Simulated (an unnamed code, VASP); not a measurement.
One calculation of W, two programs

Contents of INCAR:

```
PREC = Accurate
ENCUT = 400
EDIFF = 1E-6
ISMEAR = 1
SIGMA = 0.1
LREAL = Auto
LASPH = T
NELM = 120
ALGO = Normal
ISIF = 2
LWAVE = F
LCHARG = F
GGA = PE
IVDW = 12
NBANDS = 276
GGA_COMPAT = F
NELMDL = -8
```

Contents of KPOINTS:

```
Automatic mesh
0
Gamma
  1 1 1
```

The input POSCAR:

```
W
1.0
    9.4800000000      0.0000000000      0.0000000000
    4.7400000000      6.7033722856      0.0000000000
    0.0000000000      0.0000000000     23.2033722856
W
36
Direct
    0.8333333300      0.3333333300      0.1077429600
    0.1666666700      0.3333333300      0.1077429600
    0.5000000000      0.3333333300      0.1077429600
    0.8333333300      0.6666666700      0.1077429600
    0.1666666700      0.6666666700      0.1077429600
    0.5000000000      0.6666666700      0.1077429600
    0.8333333300      1.0000000000      0.1077429600
    0.1666666700      1.0000000000      0.1077429600
    0.5000000000      1.0000000000      0.1077429600
    0.0000000000      0.0000000000      0.2040417800
    0.3333333300      0.0000000000      0.2040417800
    0.6666666700      0.0000000000      0.2040417800
    0.0000000000      0.3333333300      0.2040417800
    0.3333333300      0.3333333300      0.2040417800
    0.6666666700      0.3333333300      0.2040417800
    0.0000000000      0.6666666700      0.2040417800
    0.3333333300      0.6666666700      0.2040417800
    0.6666666700      0.6666666700      0.2040417800
    0.8333201800      0.3333642700      0.3008682900
    0.1666071900      0.3333509000      0.3008553800
    0.5000072300      0.3333471700      0.3008455800
    0.8332727400      0.6666978900      0.3008583000
    0.1666412800      0.6666838900      0.3008499200
    0.4999722500      0.6666847100      0.3008596800
    0.8333262700      1.0000083100      0.3008691900
    0.1666352400      1.0000121800      0.3008453500
    0.4999642800      1.0000129900      0.3008404200
   -0.0000368300      0.0000574500      0.3945857300
    0.3332923200      0.0000749800      0.3945791800
    0.6666336700     -0.0000018700      0.3945727900
   -0.0000085000      0.3332932400      0.3945901900
    0.3334842800      0.3331844400      0.3945418000
    0.6666597500      0.3333049000      0.3945859100
    0.0000445200      0.6666607200      0.3945591700
    0.3332567900      0.6667201600      0.3945645700
    0.6666877400      0.6666243100      0.3945732900
```

Input for the unnamed code:

```yaml
crystal:
  lattice:
    - [9.48, 0.0, 0.0]
    - [4.74, 6.7033722856, 0.0]
    - [0.0, 0.0, 23.2033722856]
  atoms:
    - { symbol: W, position: [0.83333333, 0.33333333, 0.10774296] }
    - { symbol: W, position: [0.16666667, 0.33333333, 0.10774296] }
    - { symbol: W, position: [0.5, 0.33333333, 0.10774296] }
    - { symbol: W, position: [0.83333333, 0.66666667, 0.10774296] }
    - { symbol: W, position: [0.16666667, 0.66666667, 0.10774296] }
    - { symbol: W, position: [0.5, 0.66666667, 0.10774296] }
    - { symbol: W, position: [0.83333333, 1.0, 0.10774296] }
    - { symbol: W, position: [0.16666667, 1.0, 0.10774296] }
    - { symbol: W, position: [0.5, 1.0, 0.10774296] }
    - { symbol: W, position: [0.0, 0.0, 0.20404178] }
    - { symbol: W, position: [0.33333333, 0.0, 0.20404178] }
    - { symbol: W, position: [0.66666667, 0.0, 0.20404178] }
    - { symbol: W, position: [0.0, 0.33333333, 0.20404178] }
    - { symbol: W, position: [0.33333333, 0.33333333, 0.20404178] }
    - { symbol: W, position: [0.66666667, 0.33333333, 0.20404178] }
    - { symbol: W, position: [0.0, 0.66666667, 0.20404178] }
    - { symbol: W, position: [0.33333333, 0.66666667, 0.20404178] }
    - { symbol: W, position: [0.66666667, 0.66666667, 0.20404178] }
    - { symbol: W, position: [0.83332018, 0.33336427, 0.30086829] }
    - { symbol: W, position: [0.16660719, 0.3333509, 0.30085538] }
    - { symbol: W, position: [0.50000723, 0.33334717, 0.30084558] }
    - { symbol: W, position: [0.83327274, 0.66669789, 0.3008583] }
    - { symbol: W, position: [0.16664128, 0.66668389, 0.30084992] }
    - { symbol: W, position: [0.49997225, 0.66668471, 0.30085968] }
    - { symbol: W, position: [0.83332627, 1.00000831, 0.30086919] }
    - { symbol: W, position: [0.16663524, 1.00001218, 0.30084535] }
    - { symbol: W, position: [0.49996428, 1.00001299, 0.30084042] }
    - { symbol: W, position: [-3.683e-05, 5.745e-05, 0.39458573] }
    - { symbol: W, position: [0.33329232, 7.498e-05, 0.39457918] }
    - { symbol: W, position: [0.66663367, -1.87e-06, 0.39457279] }
    - { symbol: W, position: [-8.5e-06, 0.33329324, 0.39459019] }
    - { symbol: W, position: [0.33348428, 0.33318444, 0.3945418] }
    - { symbol: W, position: [0.66665975, 0.3333049, 0.39458591] }
    - { symbol: W, position: [4.452e-05, 0.66666072, 0.39455917] }
    - { symbol: W, position: [0.33325679, 0.66672016, 0.39456457] }
    - { symbol: W, position: [0.66668774, 0.66662431, 0.39457329] }
hamiltonian:
  xc: pbe
  dispersion: d3bj
kpoints:
  mp_grid: { grid: [1, 1, 1] }
scf:
  occupations: { method: methfessel_paxton, width: 0.1 }
  max_iter: 140
  lower_state_search: "off"
output:
  forces: true
```

Alike in both runs: task single point; functional PBE; dispersion D3(BJ); k mesh 1 × 1 × 1; occupations methfessel-paxton of order 1, width 0.1 eV; no spin polarisation.

|  | VASP | unnamed code |
| --- | --- | --- |
| version | VASP 6.6.1 | unnamed code |
| potentials or method | VASP PAW PBE potentials, release 64 (W_sv) | scalar-relativistic, plane waves, PAW |
| plane-wave cutoff (eV) | 400 | 420 |
| valence electrons in the cell | 504 | 504 |

The unnamed code gave:

```
rms of the force components (eV/Å) : 0.376
```

Task: What did VASP give for the same quantities?

Result: rms of the force components (eV/Å): 0.374.

Atom by atom the forces differ by 0.012 eV/Å (rms over components).

Neither program's run includes spin-orbit coupling.

How long it took:

|  | unnamed code | VASP |
| --- | --- | --- |
| wall time | 12 s | not given |
| run on | 2 threads | 1 core |
| processor | AMD EPYC 7R13 (Zen 3) | virtual AMD Turin |
| GPUs | 1 NVIDIA H100 GPU | none |
| launch command | not recorded | `mpirun -np 1 vasp_gam > vasp.out` |

Each run was timed once on a host shared with other jobs, which can slow it. A run may also have computed things that aren't shown. The unnamed code was a development build.
